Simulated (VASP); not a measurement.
# GaP (P6_222) in VASP: notebook, part 2 of 2

VASP 6.6.1. Earlier steps stand in the parts before.

### 5 Single point, PBE

This run uses another cell than the first one, of 18.84 Å³/atom.

Contents of INCAR:

```
ALGO     = Normal         # electronic algorithm
EDIFF    = 1E-6           # SCF threshold, eV
ENCUT    = 520            # plane-wave cutoff, eV
GGA      = PE             # functional
ISIF     = 2              # what is computed and relaxed
ISMEAR   = 0              # smearing method
LASPH    = T              # aspherical terms in the spheres
LCHARG   = F              # write CHGCAR
LREAL    = F              # projectors in reciprocal space
LWAVE    = F              # write WAVECAR
NBANDS   = 36             # bands
NELM     = 80             # most SCF steps
PREC     = Accurate       # precision mode
SIGMA    = 0.01           # smearing width, eV
```

Contents of KPOINTS:

```
k-points
0
Gamma
  12 12 4
```

Contents of POSCAR:

```
GaP
1.0
    3.8993631190      0.0000000000      0.0000000000
   -1.9496815595      3.3769475196      0.0000000000
    0.0000000000      0.0000000000      8.5857960594
Ga P
3 3
Direct
    0.0000000000      0.5000000000      0.1666666667
    0.5000000000      0.5000000000      0.8333333333
    0.5000000000      0.0000000000      0.5000000000
    0.5000000000      0.5000000000      0.3333333333
    0.5000000000      0.0000000000      0.0000000000
    0.0000000000      0.5000000000      0.6666666667
```

Potentials or basis: VASP PAW PBE potentials, release 64 (Ga_d, P).

Command:

```bash
$ cat potpaw_PBE.64/Ga_d/POTCAR potpaw_PBE.64/P/POTCAR > POTCAR
$ mpirun -np 1 vasp_std > vasp.out
```

OUTCAR:

```text
EDIFF = 1E-6
   ENCUT = 520
   GGA = PE
   ISIF = 2
   ISMEAR = 0
   LASPH = T
   LREAL = F
   NELM = 80
   PREC = Accurate

 ion  position               nearest neighbor table
   1  0.000  0.500  0.167-   4 2.42   4 2.42   5 2.42   5 2.42
   2  0.500  0.500  0.833-   6 2.42   6 2.42   5 2.42   5 2.42
   3  0.500  0.000  0.500-   4 2.42   6 2.42   4 2.42   6 2.42
   4  0.500  0.500  0.333-   1 2.42   1 2.42   3 2.42   3 2.42
   5  0.500  0.000  0.000-   1 2.42   2 2.42   2 2.42   1 2.42
   6  0.000  0.500  0.667-   2 2.42   2 2.42   3 2.42   3 2.42

  LATTYP: Found a hexagonal cell.
 ALAT       =     3.8993631190
 C/A-ratio  =     2.2018457367

  Lattice vectors:

 A1 = (   3.8993631190,   0.0000000000,   0.0000000000)
 A2 = (  -1.9496815595,   3.3769475196,   0.0000000000)
 A3 = (   0.0000000000,   0.0000000000,   8.5857960594)

Analysis of symmetry for initial positions (statically):
=====================================================================
 Subroutine PRICEL returns:
 Original cell was already a primitive cell.

 Routine SETGRP: Setting up the symmetry group for a
 hexagonal supercell.

 Subroutine GETGRP returns: Found 12 space group operations
 (whereof  4 operations were pure point group operations)
 out of a pool of 24 trial point group operations.

The static configuration has the point symmetry D_2 .
 The point group associated with its full space group is D_6 .

Analysis of symmetry for dynamics (positions and initial velocities):
=====================================================================
 Subroutine PRICEL returns:
 Original cell was already a primitive cell.

 Routine SETGRP: Setting up the symmetry group for a
 hexagonal supercell.

 Subroutine GETGRP returns: Found 12 space group operations
 (whereof  4 operations were pure point group operations)
 out of a pool of 24 trial point group operations.

The dynamic configuration has the point symmetry D_2 .
 The point group associated with its full space group is D_6 .

 Subroutine INISYM returns: Found 12 space group operations
 (whereof  4 operations are pure point group operations),
 and found     1 'primitive' translations

----------------------------------------------------------------------------------------

                                     Primitive cell

  volume of cell :     113.0573

  direct lattice vectors                    reciprocal lattice vectors
     3.899363119  0.000000000  0.000000000     0.256452136  0.148062710  0.000000000
    -1.949681560  3.376947520  0.000000000     0.000000000  0.296125419  0.000000000
     0.000000000  0.000000000  8.585796059     0.000000000  0.000000000  0.116471436

  length of vectors
     3.899363119  3.899363119  8.585796059     0.296125419  0.296125419  0.116471436

  position of ions in fractional coordinates (direct lattice)
     1.000000000  0.500000000  0.166666667
     0.500000000  0.500000000  0.833333333
     0.500000000  0.000000000  0.500000000
     0.500000000  0.500000000  0.333333333
[... 35 lines left out ...]

 Found     57 irreducible k-points:

 Following reciprocal coordinates:
            Coordinates               Weight
  0.000000  0.000000  0.000000      1.000000
  0.083333  0.000000  0.000000      6.000000
  0.166667  0.000000  0.000000      6.000000
  0.250000  0.000000  0.000000      6.000000
  0.333333  0.000000  0.000000      6.000000
  0.416667  0.000000  0.000000      6.000000
[... 16 lines left out ...]
  0.250000  0.000000  0.250000     12.000000
  0.333333  0.000000  0.250000     12.000000
 [... further k-points ...]
   k-points           NKPTS =     57   k-points in BZ     NKDIM =     57   number of bands    NBANDS=     36
   number of dos      NEDOS =    301   number of ions     NIONS =      6
   total plane-waves  NPLWV =  57600
   dimension x,y,z NGX =    30 NGY =   30 NGZ =   64
   dimension x,y,z NGXF=    60 NGYF=   60 NGZF=  128
   ions per type =               3   3
   NGX,Y,Z   is equivalent  to a cutoff of  12.79, 12.79, 12.39 a.u.
   NGXF,Y,Z  is equivalent  to a cutoff of  25.58, 25.58, 24.78 a.u.
 SYSTEM =  unknown system
   PREC   = accura    normal or accurate (medium, high low for compatibility)
   ISTART =      0    job   : 0-new  1-cont  2-samecut
   ICHARG =      2    charge: 1-file 2-atom 10-const
   ISPIN  =      1    spin polarized calculation?
   LNONCOLLINEAR =      F non collinear calculations
   LSORBIT =      F    spin-orbit coupling
   LASPH  =      T    aspherical Exc in radial PAW
   ENCUT  =  520.0 eV  38.22 Ry    6.18 a.u.   7.25  7.25 15.96*2*pi/ulx,y,z
   NELM   =     80;   NELMIN=  2; NELMDL= -5     # of ELM steps
   EDIFF  = 0.1E-05   stopping-criterion for ELM
   LREAL  =      F    real-space projection
   EDIFFG = 0.1E-04   stopping-criterion for IOM
   NSW    =      0    number of steps for IOM
   IBRION =     -1    ionic relax: 0-MD 1-quasi-New 2-CG
   NFREE  =      0    steps in history (QN), initial steepest desc. (CG)
   ISIF   =      2    stress and relaxation
   ISYM   =      2    0-nonsym 1-usesym 2-fastsym
   POTIM  = 0.5000    time-step for ionic-motion
   TEBEG  =    0.0;   TEEND  =   0.0 temperature during run
   PSTRESS=    0.0 pullay stress
   NELECT =      54.0000    total number of electrons
   NUPDOWN=      -1.0000    fix difference up-down
   EMIN   =  10.00;   EMAX   =-10.00  energy-range for DOS
   EFERMI =   0.00;   METHOD = LEGACY
   ISMEAR =     0;   SIGMA  =   0.01  broadening in eV -4-tet -1-fermi 0-gaus
   EFERMI_NEDOS =   21; number of points for ismear=-14 and -15
   IALGO  =     38    algorithm
   IMIX   =      4    mixing-type and parameters
     AMIX     =   0.40;   BMIX     =  1.00
     AMIX_MAG =   1.60;   BMIX_MAG =  1.00
  volume/ion in A,a.u.               =      18.84       127.16
  Fermi-wavevector in a.u.,A,eV,Ry     =   1.279695  2.418273 22.281173  1.637620
  Thomas-Fermi vector in A             =   2.412166
   LORBIT       =      0    0 simple, 1 ext, 2 COOP (PROOUT), +10 PAW based schemes
   GGA     = PE    functional components
   LHFCALC =     F    Hartree Fock is set to
   AEXX    =    0.0000 exact exchange contribution
   IVDW    =     0    specifies the selected vdW correction
   LEPSILON=     F    determine dielectric tensor
   LRPA    =     F    only Hartree local field effects (RPA)
 non-spin polarized calculation
 Gauss-broadening in eV      SIGMA  =   0.01
  energy-cutoff  :      520.00
  volume of cell :      113.06
 maximum number of plane-waves:      3072
 NGX is ok and might be reduce to    30
   NGX = 15   NGY = 15   NGZ = 31

 number of electron      54.0000024 magnetization

 Free energy of the ion-electron system (eV)
  ---------------------------------------------------
  ext. energy  EPLUGINS =         0.00000000
  ---------------------------------------------------
  free energy    TOTEN  =       -26.00932069 eV

  energy without entropy =      -26.00932069  energy(sigma->0) =      -26.00932069

 E-fermi :   5.8612     XC(G=0): -10.3861

 val. band max:        5.7829064344   @ k =   0.0000   0.0000   0.0000
 cond. band min:       6.0261955142   @ k =   0.3333   0.3333   0.0000
 fundamental gap:      0.2432890798
 Fermi energy:         5.8611897345

 k-point     1 :       0.0000    0.0000    0.0000
  band No.  band energies     occupation
      1      -9.2848      2.00000
      2      -9.2848      2.00000
      3      -9.2823      2.00000
      4      -9.2823      2.00000
      5      -9.2750      2.00000
      6      -9.2362      2.00000
[... 925 lines left out ...]
     35      12.1340      0.00000
     36      12.5234      0.00000

 [... further k-points ...]

------------------------ aborting loop because EDIFF is reached ----------------------------------------

  FORCE on cell =-STRESS in cart. coord.  units (eV):
  Direction    XX          YY          ZZ          XY          YZ          ZX
  --------------------------------------------------------------------------------------
  -------------------------------------------------------------------------------------
  Total        0.0219017      0.0219017      0.0203533      0.0000000     -0.0000000      0.0000000
  in kB        0.3103774      0.3103774      0.2884340      0.0000000     -0.0000000      0.0000000
  external PRESSURE =       0.3030630 kB  Pullay stress =       0.0000000 kB

 VOLUME and BASIS-vectors are now :
 -----------------------------------------------------------------------------
  energy-cutoff  :      520.00
  volume of cell :      113.06
      direct lattice vectors                 reciprocal lattice vectors
     3.899363119  0.000000000  0.000000000     0.256452136  0.148062710  0.000000000
    -1.949681560  3.376947520  0.000000000     0.000000000  0.296125419  0.000000000
     0.000000000  0.000000000  8.585796059     0.000000000  0.000000000  0.116471436

 POSITION                                       TOTAL-FORCE (eV/Angst)
 -----------------------------------------------------------------------------------
     -0.97484      1.68847      1.43097        -0.000000     -0.000000     -0.000000
      0.97484      1.68847      7.15483         0.000000      0.000000      0.000000
      1.94968      0.00000      4.29290         0.000000      0.000000     -0.000000
      0.97484      1.68847      2.86193         0.000000     -0.000000     -0.000000
      1.94968      0.00000      0.00000        -0.000000     -0.000000     -0.000000
     -0.97484      1.68847      5.72386         0.000000     -0.000000     -0.000000
 -----------------------------------------------------------------------------------
    total drift:                                0.000000      0.000000     -0.000000

  FREE ENERGIE OF THE ION-ELECTRON SYSTEM (eV)
  ---------------------------------------------------
  free  energy   TOTEN  =       -26.0093206931 eV

  energy  without entropy=      -26.0093206931  energy(sigma->0) =      -26.00932069
```

Run time: 7.7 min. Hardware: 1 thread of Intel Xeon 8259CL, shared host; peak memory 0.33 GiB.

Results:

```yaml
Free_energy: -26.0093 eV
Pressure: 0.0 GPa
Band_gap_on_the_k_mesh: 0.24 eV (least direct gap 0.42 eV)
```

Levels at points of the mesh, in eV from the valence-band top:
```
           k point  band 24  band 25  band 26  band 27  band 28  band 29  band 30  band 31
(0.00, 0.00, 0.00)    -0.79    -0.79    -0.53     0.00     0.42     1.86     1.86     3.39
(0.50, 0.00, 0.00)    -2.71    -2.04    -1.84    -1.72     0.77     0.77     1.45     1.81
(0.00, 0.00, 0.50)    -0.78    -0.67    -0.67    -0.45     1.75     1.96     1.96     2.58
(0.50, 0.00, 0.50)    -2.51    -2.47    -2.20    -1.85     1.30     1.49     2.45     2.92
```

Caveat: semilocal functionals underestimate gaps, and a narrow one can read as zero. A k mesh can miss the band edges.

### 6 Single point, PBE

Contents of INCAR:

```
SYSTEM = GaP
  ALGO = Normal
  EDIFF = 1E-6
  ENCUT = 500
  GGA = PE
  GGA_COMPAT = .FALSE.
  ISIF = 2
  ISMEAR = 0
  LASPH = .TRUE.
  LCHARG = .FALSE.
  LREAL = .FALSE.
  LWAVE = .FALSE.
  NBANDS = 66
  NELM = 120
  PREC = Accurate
  SIGMA = 0.2
```

Contents of KPOINTS:

```
k-points
0
G
  6 4 4
  0 0 0
```

Contents of POSCAR:

```
GaP
1.0
    1.9496815595     -3.3769475196      0.0000000000
   -5.8490446785     -3.3769475197      0.0000000000
    0.0000000000      0.0000000000     -8.5857960594
Ga P
6 6
Direct
    1.0000000000      0.5000000000      0.8333333333
    0.5000000000      0.0000000000      0.8333333333
    0.7500000000      0.7500000000      0.1666666667
    0.2500000000      0.2500000000      0.1666666667
    0.2500000000      0.7500000000      0.5000000000
    0.7500000000      0.2500000000      0.5000000000
    0.7500000000      0.7500000000      0.6666666667
    0.2500000000      0.2500000000      0.6666666667
    0.2500000000      0.7500000000      0.0000000000
    0.7500000000      0.2500000000      0.0000000000
    1.0000000000      0.5000000000      0.3333333333
    0.5000000000      0.0000000000      0.3333333333
```

Potentials or basis: VASP PAW PBE potentials, release 64 (Ga_d, P).

Command:

```bash
$ cat potpaw_PBE.64/Ga_d/POTCAR potpaw_PBE.64/P/POTCAR > POTCAR
$ mpirun -np 1 vasp_std > vasp.out
```

It took 13 min on 1 thread of AMD EPYC 7R43 (Zen 3), shared host; peak memory 0.47 GiB.

Results (log left out):

```
Free energy            : -52.0134 eV
Pressure               : 0.0 GPa
Largest force          : 0.004 eV/Å
Band gap on the k mesh : 0.24 eV
```

Forces on the atoms (eV/Å):
```
Ga   0.000  0.000  0.000
Ga   0.000  0.000  0.000
Ga   0.000  0.000  0.004
Ga   0.000  0.000  0.004
Ga   0.000  0.000 -0.004
Ga   0.000  0.000 -0.004
P    0.000  0.000  0.004
P    0.000  0.000  0.004
P    0.000  0.000 -0.004
P    0.000  0.000 -0.004
P    0.000  0.000  0.000
P    0.000  0.000  0.000
```

Levels at points of the mesh, in eV from the valence-band top:
```csv
k point,band 52,band 53,band 54,band 55,band 56,band 57
"(0.00, 0.00, 0.00)",-0.79,-0.53,0.00,0.42,0.77,0.77
"(0.50, 0.00, 0.00)",-2.54,-1.21,-1.21,0.90,0.90,2.03
"(0.00, 0.50, 0.00)",-1.48,-0.81,-0.81,1.21,1.21,2.50
"(0.50, 0.50, 0.00)",-1.84,-1.72,-1.72,0.77,0.77,0.77
"(0.00, 0.00, 0.50)",-0.67,-0.67,-0.45,1.30,1.49,1.75
"(0.50, 0.00, 0.50)",-1.83,-1.23,-1.23,1.84,1.84,2.00
"(0.00, 0.50, 0.50)",-1.62,-1.45,-1.45,1.33,1.33,1.79
"(0.50, 0.50, 0.50)",-2.20,-1.85,-1.85,1.30,1.30,1.49
```

Caveat: semilocal functionals underestimate gaps, and a narrow one can read as zero.

### 7 Overview

```tsv
task	cell	k mesh	cutoff (eV)	smearing	gap on the mesh (eV)	pressure (GPa)
single point	a = 3.656, b = 3.656, c = 8.007 Å, angles 90.0, 90.0, 120.0°, 6 atoms, atomic positions A	6 × 6 × 2	520	gaussian 0.1 eV	0.53	25.2
single point	a = 3.898, b = 3.898, c = 8.575 Å, angles 90.0, 90.0, 120.0°, 6 atoms, atomic positions A	6 × 6 × 2	520	gaussian 0.1 eV	0.24	0.0
relaxation of cell and atoms	relaxed from a = 3.656, b = 3.656, c = 8.007 Å, angles 90.0, 90.0, 120.0°, 6 atoms, atomic positions A	6 × 6 × 2	600	gaussian 0.1 eV	0.24	-0.1
single point	a = 3.899, b = 3.899, c = 8.586 Å, angles 90.0, 90.0, 120.0°, 6 atoms, atomic positions A	12 × 12 × 4	520	gaussian 0.01 eV	0.24	0.0
single point	a = 3.899, b = 6.754, c = 8.586 Å, 12 atoms, atomic positions B	6 × 4 × 4	500	gaussian 0.2 eV	0.24	0.0
```

Alike in all rows: level PBE; potentials or basis VASP PAW PBE potentials, release 64 (Ga_d, P); no spin polarisation.

Caveats: semilocal functionals underestimate gaps, and a narrow one can read as zero; the cell stands under pressure (at least some runs); the volume moved by over 15 % at a fixed basis, so the end points are rough (at least some runs).

Absolute energies hang on the potentials; compare differences alone.
